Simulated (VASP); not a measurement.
# TeAs2 (I4_1/amd) in VASP: settings compared

The runs below take TeAs2 through relaxation of cell and atoms, with PBEsol, r2SCAN.

All numbers are computed with VASP 6.6.1; they aren't measurements. Logs are shortened: lines on timing, memory, paths and dates and some standing lists are left out, and cuts for length are marked.

**1. The cell of the first run**

The structure is tetragonal, space group I4_1/amd (No. 141). The conventional cell has a = 7.113 Å, b = 7.113 Å, c = 5.881 Å, α = 90.00°, β = 90.00°, γ = 90.00°. Within 3.7 Å of Te (site symmetry -4m2) lie 4 As at 2.83 Å. Within 3.7 Å of As (site symmetry 2/m) lie 2 Te at 2.83 Å and 6 As at 2.91 to 3.56 Å.

**2. Relaxation of cell and atoms, PBEsol**

File INCAR:

```
SYSTEM = TeAs2
PREC     = Accurate       ! precision mode
ENCUT    = 600            ! plane-wave cutoff, eV
EDIFF    = 1E-6           ! SCF threshold, eV
ISMEAR   = 0              ! smearing method
SIGMA    = 0.1            ! smearing width, eV
LREAL    = .False.        ! projectors in reciprocal space
LASPH    = .True.         ! aspherical terms in the spheres
NELM     = 60             ! most SCF steps
ALGO     = Normal         ! electronic algorithm
ISIF     = 3              ! what is computed and relaxed
LWAVE    = .False.        ! write WAVECAR
LCHARG   = .False.        ! write CHGCAR
GGA      = PS             ! functional
IBRION   = 2              ! ionic algorithm
NSW      = 80             ! ionic steps
EDIFFG   = -0.01          ! ionic threshold
```

File KPOINTS:

```
regular mesh
0
Gamma
  8 8 8
  0 0 0
```

File POSCAR:

```
TeAs2
1.0
   -3.5564540000      3.5564540000      2.9405160000
    3.5564540000     -3.5564540000      2.9405160000
    3.5564540000      3.5564540000     -2.9405160000
Te As
2 4
Direct
    0.7500000000      0.2500000000      0.5000000000
    0.0000000000      0.0000000000      0.0000000000
    0.3750000000      0.6250000000      0.2500000000
    0.3750000000      0.1250000000      0.7500000000
    0.3750000000      0.6250000000      0.7500000000
    0.8750000000      0.6250000000      0.2500000000
```

Potentials or basis: VASP PAW PBE potentials, release 64 (Te, As).

Launch:

```console
$ cat potpaw_PBE.64/Te/POTCAR potpaw_PBE.64/As/POTCAR > POTCAR
$ mpirun -np 1 vasp_std > vasp.out
```

OUTCAR:

```text
SYSTEM = TeAs2
   PREC = Accurate
   ENCUT = 600
   EDIFF = 1E-6
   ISMEAR = 0
   LREAL = .False.
   LASPH = .True.
   NELM = 60
   ISIF = 3
   GGA = PS
   IBRION = 2
   NSW = 80
   EDIFFG = -0.01

 ion  position               nearest neighbor table
   1  0.750  0.250  0.500-   4 2.83   6 2.83   5 2.83   3 2.83
   2  0.000  0.000  0.000-   4 2.83   6 2.83   3 2.83   5 2.83
   3  0.375  0.625  0.250-   1 2.83   2 2.83   6 2.91   5 2.91   5 2.91   6 2.91
   4  0.375  0.125  0.750-   1 2.83   2 2.83   5 2.91   6 2.91   5 2.91   6 2.91
   5  0.375  0.625  0.750-   2 2.83   1 2.83   4 2.91   3 2.91   4 2.91   3 2.91
   6  0.875  0.625  0.250-   1 2.83   2 2.83   3 2.91   4 2.91   3 2.91   4 2.91

  LATTYP: Found a body centered tetragonal cell.
 ALAT       =     7.1129080000
 C/A-ratio  =     0.8268112001

  Lattice vectors:

 A1 = (  -3.5564540000,   3.5564540000,   2.9405160000)
 A2 = (   3.5564540000,  -3.5564540000,   2.9405160000)
 A3 = (   3.5564540000,   3.5564540000,  -2.9405160000)

Analysis of symmetry for initial positions (statically):
=====================================================================
 Subroutine PRICEL returns:
 Original cell was already a primitive cell.

 Routine SETGRP: Setting up the symmetry group for a
 body centered tetragonal supercell.

 Subroutine GETGRP returns: Found 16 space group operations
 (whereof  8 operations were pure point group operations)
 out of a pool of 16 trial point group operations.

The static configuration has the point symmetry D_2d.
 The point group associated with its full space group is D_4h.

Analysis of symmetry for dynamics (positions and initial velocities):
=====================================================================
 Subroutine PRICEL returns:
 Original cell was already a primitive cell.

 Routine SETGRP: Setting up the symmetry group for a
 body centered tetragonal supercell.

 Subroutine GETGRP returns: Found 16 space group operations
 (whereof  8 operations were pure point group operations)
 out of a pool of 16 trial point group operations.

The dynamic configuration has the point symmetry D_2d.
 The point group associated with its full space group is D_4h.

 Subroutine INISYM returns: Found 16 space group operations
 (whereof  8 operations are pure point group operations),
 and found     1 'primitive' translations

----------------------------------------------------------------------------------------

                                     Primitive cell

  volume of cell :     148.7709

  direct lattice vectors                    reciprocal lattice vectors
    -3.556454000  3.556454000  2.940516000     0.000000000  0.140589475  0.170038184
     3.556454000 -3.556454000  2.940516000     0.140589475  0.000000000  0.170038184
     3.556454000  3.556454000 -2.940516000     0.140589475  0.140589475  0.000000000

  length of vectors
     5.826093413  5.826093413  5.826093413     0.220631785  0.220631785  0.198823542

  position of ions in fractional coordinates (direct lattice)
     0.750000000  0.250000000  0.500000000
     0.000000000  0.000000000  0.000000000
     0.375000000  0.625000000  0.250000000
     0.375000000  0.125000000  0.750000000
     0.375000000  0.625000000  0.750000000
     0.875000000  0.625000000  0.250000000

  ion indices of the primitive-cell ions
   primitive index   ion index
                 1           1
                 2           2
                 3           3
                 4           4
                 5           5
                 6           6

----------------------------------------------------------------------------------------

 KPOINTS: regular mesh

Automatic generation of k-mesh.
 Grid dimensions read from file:
 generate k-points for:    8    8    8

 Generating k-lattice:

  Cartesian coordinates                     Fractional coordinates (reciprocal lattice)
     0.000000000  0.017573684  0.021254773     0.125000000  0.000000000 -0.000000000
     0.017573684  0.000000000  0.021254773     0.000000000  0.125000000 -0.000000000
     0.017573684  0.017573684  0.000000000     0.000000000  0.000000000  0.125000000

  Length of vectors
     0.027578973  0.027578973  0.024852943

  Shift w.r.t. Gamma in fractional coordinates (k-lattice)
     0.000000000  0.000000000  0.000000000

 Subroutine IBZKPT returns following result:
 ===========================================

 Found     59 irreducible k-points:

 Following reciprocal coordinates:
            Coordinates               Weight
  0.000000  0.000000  0.000000      1.000000
  0.125000  0.000000  0.000000      8.000000
  0.250000  0.000000  0.000000      8.000000
  0.375000  0.000000 -0.000000      8.000000
  0.500000  0.000000  0.000000      4.000000
  0.125000  0.125000 -0.000000      8.000000
[... 16 lines left out ...]
  0.250000  0.125000  0.125000     16.000000
  0.375000  0.125000  0.125000      8.000000
 [... further k-points ...]
   k-points           NKPTS =     59   k-points in BZ     NKDIM =     59   number of bands    NBANDS=     20
   number of dos      NEDOS =    301   number of ions     NIONS =      6
   total plane-waves  NPLWV = 110592
   dimension x,y,z NGX =    48 NGY =   48 NGZ =   48
   dimension x,y,z NGXF=    96 NGYF=   96 NGZF=   96
   ions per type =               2   4
   NGX,Y,Z   is equivalent  to a cutoff of  13.70, 13.70, 13.70 a.u.
   NGXF,Y,Z  is equivalent  to a cutoff of  27.39, 27.39, 27.39 a.u.
 SYSTEM =  TeAs2
   PREC   = accura    normal or accurate (medium, high low for compatibility)
   ISTART =      0    job   : 0-new  1-cont  2-samecut
   ICHARG =      2    charge: 1-file 2-atom 10-const
   ISPIN  =      1    spin polarized calculation?
   LNONCOLLINEAR =      F non collinear calculations
   LSORBIT =      F    spin-orbit coupling
   LASPH  =      T    aspherical Exc in radial PAW
   ENCUT  =  600.0 eV  44.10 Ry    6.64 a.u.  11.64 11.64 11.64*2*pi/ulx,y,z
   NELM   =     60;   NELMIN=  2; NELMDL= -5     # of ELM steps
   EDIFF  = 0.1E-05   stopping-criterion for ELM
   LREAL  =      F    real-space projection
   EDIFFG = -.1E-01   stopping-criterion for IOM
   NSW    =     80    number of steps for IOM
   IBRION =      2    ionic relax: 0-MD 1-quasi-New 2-CG
   NFREE  =      1    steps in history (QN), initial steepest desc. (CG)
   ISIF   =      3    stress and relaxation
   ISYM   =      2    0-nonsym 1-usesym 2-fastsym
   POTIM  = 0.5000    time-step for ionic-motion
   TEBEG  =    0.0;   TEEND  =   0.0 temperature during run
   PSTRESS=    0.0 pullay stress
   NELECT =      32.0000    total number of electrons
   NUPDOWN=      -1.0000    fix difference up-down
   EMIN   =  10.00;   EMAX   =-10.00  energy-range for DOS
   EFERMI =   0.00;   METHOD = LEGACY
   ISMEAR =     0;   SIGMA  =   0.10  broadening in eV -4-tet -1-fermi 0-gaus
   EFERMI_NEDOS =   21; number of points for ismear=-14 and -15
   IALGO  =     38    algorithm
   IMIX   =      4    mixing-type and parameters
     AMIX     =   0.40;   BMIX     =  1.00
     AMIX_MAG =   1.60;   BMIX_MAG =  1.00
  volume/ion in A,a.u.               =      24.80       167.33
  Fermi-wavevector in a.u.,A,eV,Ry     =   0.980887  1.853607 13.090692  0.962139
  Thomas-Fermi vector in A             =   2.111851
   LORBIT       =      0    0 simple, 1 ext, 2 COOP (PROOUT), +10 PAW based schemes
   GGA     = PS    functional components
   LHFCALC =     F    Hartree Fock is set to
   AEXX    =    0.0000 exact exchange contribution
   IVDW    =     0    specifies the selected vdW correction
   LEPSILON=     F    determine dielectric tensor
   LRPA    =     F    only Hartree local field effects (RPA)
 conjugate gradient relaxation of ions
 non-spin polarized calculation
 Gauss-broadening in eV      SIGMA  =   0.10
  energy-cutoff  :      600.00
  volume of cell :      148.77
 maximum number of plane-waves:      4984
   NGX = 23   NGY = 23   NGZ = 23

--------------------------------------- Ionic step        1  -------------------------------------------

 number of electron      31.9999998 magnetization

 Free energy of the ion-electron system (eV)
  ---------------------------------------------------
  ext. energy  EPLUGINS =         0.00000000
  ---------------------------------------------------
  free energy    TOTEN  =       -26.34878800 eV

  energy without entropy =      -26.33311610  energy(sigma->0) =      -26.34095205

 E-fermi :   5.5077     XC(G=0):  -9.9800

 val. band max:        5.5077272587   @ k =  -0.2500   0.2500   0.1250
 cond. band min:       5.5217290988   @ k =   0.5000   0.5000   0.2500
 fundamental gap:      0.0140018401
 Fermi energy:         5.5077339953

 k-point     1 :       0.0000    0.0000    0.0000
  band No.  band energies     occupation
      1      -8.4706      2.00000
      2      -5.3377      2.00000
      3      -4.6522      2.00000
      4      -4.6522      2.00000
      5      -3.8575      2.00000
      6      -3.3447      2.00000
[... 12 lines left out ...]
     19       8.5725      0.00000
[... 513 lines left out ...]
      4      -5.6847      2.00000
      5      -3.7540      2.00000
      6      -2.4343      2.00000
[... 12 lines left out ...]
     19       7.3438      0.00000
     20       7.3607      0.00000

 [... further k-points ...]

------------------------ aborting loop because EDIFF is reached ----------------------------------------

  FORCE on cell =-STRESS in cart. coord.  units (eV):
  Direction    XX          YY          ZZ          XY          YZ          ZX
  --------------------------------------------------------------------------------------
  -------------------------------------------------------------------------------------
  Total       -3.0338023     -3.0338023     -4.1899000      0.0000000      0.0000000      0.0000000
  in kB      -32.6723165    -32.6723165    -45.1228280      0.0000000      0.0000000      0.0000000
  external PRESSURE =     -36.8224870 kB  Pullay stress =       0.0000000 kB
[... 185 lines left out ...]
  energy  without entropy=      -26.4364140346  energy(sigma->0) =      -26.44404655

--------------------------------------- Ionic step        6  -------------------------------------------

 number of electron      32.0000002 magnetization

 Free energy of the ion-electron system (eV)
  ---------------------------------------------------
  ext. energy  EPLUGINS =         0.00000000
  ---------------------------------------------------
  free energy    TOTEN  =       -26.45178869 eV

  energy without entropy =      -26.43652823  energy(sigma->0) =      -26.44415846

 E-fermi :   6.2600     XC(G=0): -10.2480

 val. band max:        6.2577543679   @ k =   0.5000   0.5000   0.2500
 cond. band min:       6.2766645835   @ k =  -0.3750   0.5000   0.1250
 fundamental gap:      0.0189102156
 Fermi energy:         6.2600193842

 k-point     1 :       0.0000    0.0000    0.0000
  band No.  band energies     occupation
      1      -8.2400      2.00000
      2      -4.7724      2.00000
      3      -4.0520      2.00000
      4      -4.0520      2.00000
      5      -3.2104      2.00000
      6      -2.6781      2.00000
[... 12 lines left out ...]
     19       9.5379      0.00000
[... 513 lines left out ...]
      4      -5.2408      2.00000
      5      -3.0966      2.00000
      6      -1.6329      2.00000
[... 12 lines left out ...]
     19       8.1006      0.00000
     20       8.1930      0.00000

 [... further k-points ...]

------------------------ aborting loop because EDIFF is reached ----------------------------------------

  FORCE on cell =-STRESS in cart. coord.  units (eV):
  Direction    XX          YY          ZZ          XY          YZ          ZX
  --------------------------------------------------------------------------------------
  -------------------------------------------------------------------------------------
  Total        0.0152890      0.0152890      0.0159931      0.0000000      0.0000000      0.0000000
  in kB        0.1750846      0.1750846      0.1831477      0.0000000      0.0000000      0.0000000
  external PRESSURE =       0.1777723 kB  Pullay stress =       0.0000000 kB
[... 21 lines left out ...]
  FREE ENERGIE OF THE ION-ELECTRON SYSTEM (eV)
  ---------------------------------------------------
  free  energy   TOTEN  =       -26.4517886891 eV

  energy  without entropy=      -26.4365282336  energy(sigma->0) =      -26.44415846

 reached required accuracy - stopping structural energy minimisation
```

It took 6.7 min on 1 thread of Intel Xeon 8481C, shared host; peak memory 0.47 GiB.

What came out:

| Quantity | Value |
| --- | --- |
| Free energy | -26.4518 eV |
| Relaxed volume | 23.32 Å³/atom |
| Relaxed cell | a = 5.703 Å, b = 5.703 Å, c = 5.703 Å, α = 105.00°, β = 105.00°, γ = 118.83° |
| Space group after relaxing (to 0.1 Å) | I4_1/amd (No. 141) |
| Energy gained by relaxing | 17.2 meV/atom |
| Ionic steps | 6 |
| Pressure after relaxing | 0.0 GPa |
| Band gap on the k mesh | zero (bands 16 and 17 overlap by 0.76 eV) |

The path:
```tsv
step	energy change (eV)	largest force (eV/Å)	pressure (GPa)	volume (Å³)
1	0.0000	0.0000	-3.68	148.77
2	-0.0679	0.0000	2.25	136.83
3	-0.0977	0.0000	-0.08	140.88
4	-0.1009	0.0000	-0.06	140.52
5	-0.1029	0.0000	0.02	139.77
6	-0.1030	0.0000	0.02	139.91
```

Final structure:
```cif
data_structure
_symmetry_space_group_name_H-M 'P 1'
_symmetry_Int_Tables_number 1
_cell_length_a 5.7033
_cell_length_b 5.7033
_cell_length_c 5.7033
_cell_angle_alpha 105.003
_cell_angle_beta 105.003
_cell_angle_gamma 118.833
_cell_volume 139.91
loop_
_atom_site_label
_atom_site_type_symbol
_atom_site_fract_x
_atom_site_fract_y
_atom_site_fract_z
_atom_site_occupancy
Te1 Te 0.75000 0.25000 0.50000 1
Te2 Te 0.00000 0.00000 0.00000 1
As1 As 0.37500 0.62500 0.25000 1
As2 As 0.37500 0.12500 0.75000 1
As3 As 0.37500 0.62500 0.75000 1
As4 As 0.87500 0.62500 0.25000 1
```

Levels at points of the mesh, in eV from the Fermi level:
```csv
k point,band 12,band 13,band 14,band 15,band 16,band 17,band 18,band 19,band 20
"(0.00, 0.00, 0.00)",-3.04,-3.04,-2.17,-2.17,-0.59,1.83,3.28,3.28,3.72
"(0.50, 0.00, 0.00)",-2.11,-1.63,-0.94,-0.43,-0.39,-0.20,0.24,1.51,1.60
"(0.50, 0.50, 0.00)",-2.17,-1.19,-1.19,-1.08,-1.08,-0.26,-0.26,2.12,2.12
"(0.50, 0.50, 0.50)",-2.96,-0.87,-0.87,0.10,0.10,0.34,0.34,0.83,0.83
```

Caveat: the PAW data sets were made with another functional, which shifts forces and pressure a little; spin-orbit coupling is left out, which moves the levels of the heavy elements.

**3. Relaxation of cell and atoms, r2SCAN**

POSCAR is that of step 2.

File INCAR.step1:

```
SYSTEM = TeAs2
  PREC = Accurate
  ENCUT = 600
  ISMEAR = 0
  SIGMA = 0.1
  LREAL = .FALSE.
  LASPH = .TRUE.
  NELM = 100
  GGA = PE
  ALGO = Normal
  EDIFF = 1E-4
  LWAVE = .TRUE.
  LCHARG = .FALSE.
  KPAR = 4
```

File INCAR.step2:

```
SYSTEM = TeAs2
  PREC = Accurate
  ENCUT = 600
  EDIFF = 1E-7
  ISMEAR = 0
  SIGMA = 0.1
  LREAL = .FALSE.
  LASPH = .TRUE.
  NELM = 100
  ALGO = Normal
  ISIF = 3
  LWAVE = .FALSE.
  LCHARG = .FALSE.
  METAGGA = R2SCAN
  LMIXTAU = .TRUE.
  IBRION = 2
  NSW = 80
  EDIFFG = -0.01
  ISTART = 1
  KPAR = 4
```

File KPOINTS:

```
regular mesh
0
G
  8 8 8
  0 0 0
```

Potentials or basis: VASP PAW PBE potentials, release 64 (Te, As).

Launch:

```console
$ cat potpaw_PBE.64/Te/POTCAR potpaw_PBE.64/As/POTCAR > POTCAR
$ cp INCAR.step1 INCAR
$ mpirun -np 4 vasp_std > vasp.out
$ cp INCAR.step2 INCAR
$ mpirun -np 4 vasp_std > vasp.out
```

Wall time 30 min (4 MPI ranks of Oxide Virtual Turin-like, shared host); peak memory 0.49 GiB.

It converged, with:

```yaml
Free_energy: -108.0891 eV
Relaxed_volume: 24.32 Å³/atom
Relaxed_cell: a = 5.801 Å, b = 5.801 Å, c = 5.801 Å, α = 104.16°, β = 104.16°, γ = 120.71°
Space_group_after_relaxing_to_0.1_Å: I4_1/amd (No. 141)
Energy_gained_by_relaxing: 5.9 meV/atom
Ionic_steps: 5
Pressure_after_relaxing: 0.0 GPa
Band_gap_on_the_k_mesh: zero (bands 16 and 17 overlap by 0.57 eV)
```

The path:
| step | energy change (eV) | largest force (eV/Å) | pressure (GPa) | volume (Å³) |
| --- | --- | --- | --- | --- |
| 1 | 0.0000 | 0.0000 | -1.80 | 148.77 |
| 2 | -0.0241 | 0.0000 | 1.27 | 142.85 |
| 3 | -0.0317 | 0.0000 | 0.21 | 144.74 |
| 4 | -0.0340 | 0.0000 | 0.13 | 145.17 |
| 5 | -0.0354 | 0.0000 | -0.02 | 145.90 |

Final structure:
```cif
data_structure
_symmetry_space_group_name_H-M 'P 1'
_symmetry_Int_Tables_number 1
_cell_length_a 5.8015
_cell_length_b 5.8015
_cell_length_c 5.8015
_cell_angle_alpha 104.162
_cell_angle_beta 104.162
_cell_angle_gamma 120.708
_cell_volume 145.90
loop_
_atom_site_label
_atom_site_type_symbol
_atom_site_fract_x
_atom_site_fract_y
_atom_site_fract_z
_atom_site_occupancy
Te1 Te 0.75000 0.25000 0.50000 1
Te2 Te 0.00000 0.00000 0.00000 1
As1 As 0.37500 0.62500 0.25000 1
As2 As 0.37500 0.12500 0.75000 1
As3 As 0.37500 0.62500 0.75000 1
As4 As 0.87500 0.62500 0.25000 1
```

Levels at points of the mesh, in eV from the Fermi level:
```tsv
k point	band 12	band 13	band 14	band 15	band 16	band 17	band 18	band 19	band 20
(0.00, 0.00, 0.00)	-2.83	-2.83	-2.52	-2.52	-0.58	2.15	3.17	3.17	4.20
(0.50, 0.00, 0.00)	-2.34	-1.58	-1.07	-0.48	-0.23	0.09	0.32	1.68	1.91
(0.50, 0.50, 0.00)	-2.22	-1.20	-1.20	-1.07	-1.07	-0.17	-0.17	2.27	2.27
(0.50, 0.50, 0.50)	-2.78	-0.85	-0.85	-0.12	-0.12	0.30	0.30	0.65	0.65
```

Caveat: the PAW data sets were made with another functional, which shifts forces and pressure a little; spin-orbit coupling is left out, which moves the levels of the heavy elements.
